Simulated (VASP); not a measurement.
# Bi (R-3m) in VASP: elastic constants with PBEsol

Aim: the elastic constants of Bi with PBEsol.

All numbers are computed with VASP 6.6.1; they aren't measurements. Logs are shortened: lines on timing, memory, paths and dates and some standing lists are left out, and cuts for length are marked.

**1. The cell of the first run**

Symmetry: R-3m, No. 166, trigonal system. The conventional cell has a = 4.535 Å, b = 4.535 Å, c = 11.814 Å, α = 90.00°, β = 90.00°, γ = 120.00°. Bi (site symmetry 3m) has 6 Bi at 3.06 to 3.52 Å within 4.0 Å.

**2. Elastic constants, PBEsol**

File INCAR:

```
SYSTEM = Bi
ALGO = Normal
EDIFF = 1E-8
ENCUT = 500
GGA = PS
GGA_COMPAT = .False.
IBRION = 6
ISIF = 3
ISMEAR = 0
LASPH = .True.
LCHARG = .True.
LREAL = .False.
LWAVE = .False.
NELM = 120
NFREE = 2
NSW = 1
POTIM = 0.015
PREC = Accurate
SIGMA = 0.05
```

File KPOINTS:

```
k-points
0
Gamma
  5 5 5
  0 0 0
```

File POSCAR:

```
Bi
1.0
    2.2675000000      1.3091417354      3.9380000000
   -2.2675000000      1.3091417354      3.9380000000
    0.0000000000     -2.6182834708      3.9380000000
Bi
2
Direct
    0.7660000000      0.7660000000      0.7660000000
    0.2340000000      0.2340000000      0.2340000000
```

Potentials or basis: VASP PAW PBE potentials, release 64 (Bi_d).

Launch:

```
cat potpaw_PBE.64/Bi_d/POTCAR > POTCAR
mpirun -np 1 vasp_std > vasp.out
```

OUTCAR:

```text
SYSTEM = Bi
   EDIFF = 1E-8
   ENCUT = 500
   GGA = PS
   IBRION = 6
   ISIF = 3
   ISMEAR = 0
   LASPH = .True.
   LREAL = .False.
   NELM = 120
   NFREE = 2
   NSW = 1
   POTIM = 0.015
   PREC = Accurate

 ion  position               nearest neighbor table
   1  0.766  0.766  0.766-   2 3.06   2 3.06   2 3.06   2 3.52   2 3.52   2 3.52
   2  0.234  0.234  0.234-   1 3.06   1 3.06   1 3.06   1 3.52   1 3.52   1 3.52

  LATTYP: Found a trigonal (rhomboedric) cell.
 ALAT       =     4.7289800521
 COS(alpha) =     0.5401781303

  Lattice vectors:

 A1 = (   2.2675000000,   1.3091417354,   3.9380000000)
 A2 = (  -2.2675000000,   1.3091417354,   3.9380000000)
 A3 = (   0.0000000000,  -2.6182834708,   3.9380000000)

Analysis of symmetry for initial positions (statically):
=====================================================================
 Subroutine PRICEL returns:
 Original cell was already a primitive cell.

 Routine SETGRP: Setting up the symmetry group for a
 trigonal (rhombohedral) supercell.

 Subroutine GETGRP returns: Found 12 space group operations
 (whereof 12 operations were pure point group operations)
 out of a pool of 12 trial point group operations.

The static configuration has the point symmetry D_3d.

Analysis of symmetry for dynamics (positions and initial velocities):
=====================================================================
 Subroutine PRICEL returns:
 Original cell was already a primitive cell.

 Routine SETGRP: Setting up the symmetry group for a
 trigonal (rhombohedral) supercell.

 Subroutine GETGRP returns: Found 12 space group operations
 (whereof 12 operations were pure point group operations)
 out of a pool of 12 trial point group operations.

The dynamic configuration has the point symmetry D_3d.

 Subroutine INISYM returns: Found 12 space group operations
 (whereof 12 operations are pure point group operations),
[... 323 lines left out ...]
 Free energy of the ion-electron system (eV)
  ---------------------------------------------------
  ext. energy  EPLUGINS =         0.00000000
  ---------------------------------------------------
  free energy    TOTEN  =        -8.64603712 eV

  energy without entropy =       -8.64603600  energy(sigma->0) =       -8.64603656

 E-fermi :   6.1862     XC(G=0):  -9.7196

 val. band max:        6.0466521342   @ k =   0.4000   0.2000   0.2000
 cond. band min:       6.3258118998   @ k =   0.4000  -0.0000  -0.0000
 fundamental gap:      0.2791597657
 Fermi energy:         6.1862319673

 k-point     1 :       0.0000    0.0000    0.0000
  band No.  band energies     occupation
      1     -16.6627      2.00000
      2     -16.6627      2.00000
      3     -16.5086      2.00000
      4     -16.5086      2.00000
      5     -16.4971      2.00000
      6     -16.3254      2.00000
[... 436 lines left out ...]
  FREE ENERGIE OF THE ION-ELECTRON SYSTEM (eV)
  ---------------------------------------------------
  free  energy   TOTEN  =        -8.6460371218 eV

  energy  without entropy=       -8.6460360044  energy(sigma->0) =       -8.64603656

 INTERNAL STRAIN TENSORS FROM STRAINED CELLS
 ============================================

 INTERNAL STRAIN TENSOR FOR ION    1 for displacements in x,y,z  (eV/Angst):
          X           Y           Z          XY          YZ          ZX
  --------------------------------------------------------------------------------
  x     0.00000     0.00000     0.00000    -2.75204     0.00000     5.44898
  y    -2.77140     2.76883     0.00000    -0.00001     5.45955     0.00117
  z     3.88348     3.88345     5.50053    -0.00007    -0.00162    -0.00007

 INTERNAL STRAIN TENSORS FROM DISPLACED ATOMS
 ============================================

 INTERNAL STRAIN TENSOR FOR ION    1 for displacements in x,y,z  (eV/Angst):
          X           Y           Z          XY          YZ          ZX
  --------------------------------------------------------------------------------
  x     0.00000     0.00000     0.00000    -2.74854     0.00000     5.42946
  y    -2.74854     2.74854     0.00000     0.00000     5.42946     0.00000
  z     3.86534     3.86534     5.49591     0.00000     0.00000     0.00000

 INTERNAL STRAIN TENSOR FOR ION    2 for displacements in x,y,z  (eV/Angst):
          X           Y           Z          XY          YZ          ZX
  --------------------------------------------------------------------------------
  x     0.00000     0.00000    -0.00000     2.74854     0.00000    -5.42946
  y     2.74854    -2.74854    -0.00000     0.00000    -5.42946    -0.00000
  z    -3.86534    -3.86534    -5.49591     0.00000     0.00000     0.00000

 Eigenvectors and eigenvalues of the dynamical matrix
 ----------------------------------------------------

   1 f  =    3.171777 THz    19.928860 2PiTHz  105.799079 cm-1    13.117408 meV
             X         Y         Z           dx          dy          dz
      0.000000  0.000000  9.049524    -0.000000   -0.000000    0.707107
      0.000000  0.000000  2.764476     0.000000   -0.000000   -0.707107
[... 16 lines left out ...]
   5 f  =    0.000000 THz     0.000000 2PiTHz    0.000001 cm-1     0.000000 meV
             X         Y         Z           dx          dy          dz
      0.000000  0.000000  9.049524     0.088629    0.247769   -0.656320
      0.000000  0.000000  2.764476     0.088629    0.247769   -0.656320

   6 f/i=    0.000000 THz     0.000000 2PiTHz    0.000001 cm-1     0.000000 meV
             X         Y         Z           dx          dy          dz
      0.000000  0.000000  9.049524    -0.158763   -0.637289   -0.262024
      0.000000  0.000000  2.764476    -0.158763   -0.637289   -0.262024

--------------------------------------------------------------------------------------------------------

 ELASTIC MODULI CONTR FROM IONIC RELAXATION (kBar)
 Direction    XX          YY          ZZ          XY          YZ          ZX
 --------------------------------------------------------------------------------
 XX        -167.7168      9.0169   -112.8232      0.0000    174.5595     -0.0000
 YY           9.0169   -167.7168   -112.8232     -0.0000   -174.5595     -0.0000
 ZZ        -112.8232   -112.8232   -160.4170      0.0000     -0.0000     -0.0000
 XY           0.0000     -0.0000      0.0000    -88.3669     -0.0000    174.5594
 YZ         174.5595   -174.5595     -0.0000     -0.0000   -344.8242     -0.0000
 ZX          -0.0000     -0.0000     -0.0000    174.5594     -0.0000   -344.8237
 --------------------------------------------------------------------------------

 TOTAL ELASTIC MODULI (kBar)
 Direction    XX          YY          ZZ          XY          YZ          ZX
 --------------------------------------------------------------------------------
 XX         765.3498    259.1289    229.2763      0.0000    -56.6667     -0.0000
 YY         259.1289    765.3498    229.2763     -0.0000     56.6667     -0.0000
 ZZ         229.2763    229.2763    442.1407      0.0000     -0.0000     -0.0000
 XY           0.0000     -0.0000      0.0000    253.1104     -0.0000    -56.6668
 YZ         -56.6667     56.6667     -0.0000     -0.0000    112.2657      0.0000
 ZX           0.0000     -0.0000     -0.0000    -56.6668     -0.0000    112.2660
 --------------------------------------------------------------------------------
```

It took 11 min on 1 thread of Intel Xeon 6975P-C (Granite Rapids), shared host; peak memory 0.29 GiB.

What came out:

```
Voigt bulk modulus            : 37 GPa
Highest phonon frequency at Γ : 106 cm⁻¹
```

Phonon frequencies in cm⁻¹ (negative: imaginary):
| q point | frequencies |
| --- | --- |
| (0.000, 0.000, 0.000) | 0 0 0 71 71 106 |

Elastic tensor in Voigt notation (GPa, in the Cartesian axes of the cell as first typed):
```
76 26 22 -6  0  0
26 76 22  6  0  0
22 22 43  0  0  0
-6  6  0 11  0  0
 0  0  0  0 11 -6
 0  0  0  0 -6 25
```

Clamped-ion elastic tensor (GPa):
```
 93  25  34 -23   0   0
 25  93  34  23   0   0
 34  34  59   0   0   0
-23  23   0  46   0   0
  0   0   0   0  46 -23
  0   0   0   0 -23  34
```

Note on the elastic constants: the pressures along x, y and z are −0.34, −0.34 and −0.99 GPa, from OUTCAR's first "in kB" line. VASP's IBRION = 6 tables leave the pressure out of the nine constants of the upper-left block (C11, C12, …, C33). This is a convention, and it matters only for a stressed cell: the moduli and the test of stability need the slopes of stress against strain, which include it. So each of those nine had the mean of the pressures along its two axes added, and the others, such as C44, are unchanged. For a stress that isn't hydrostatic this is approximate, and the constants may still be off by about 0.65 GPa. That makes C11 76 GPa in place of 77, and the Voigt bulk modulus 37 GPa in place of 38. The table in the OUTCAR excerpt is as VASP printed it.

Caveat: the PAW data sets were made with another functional, which shifts forces and pressure a little; spin-orbit coupling is left out, which moves the levels of the heavy elements.
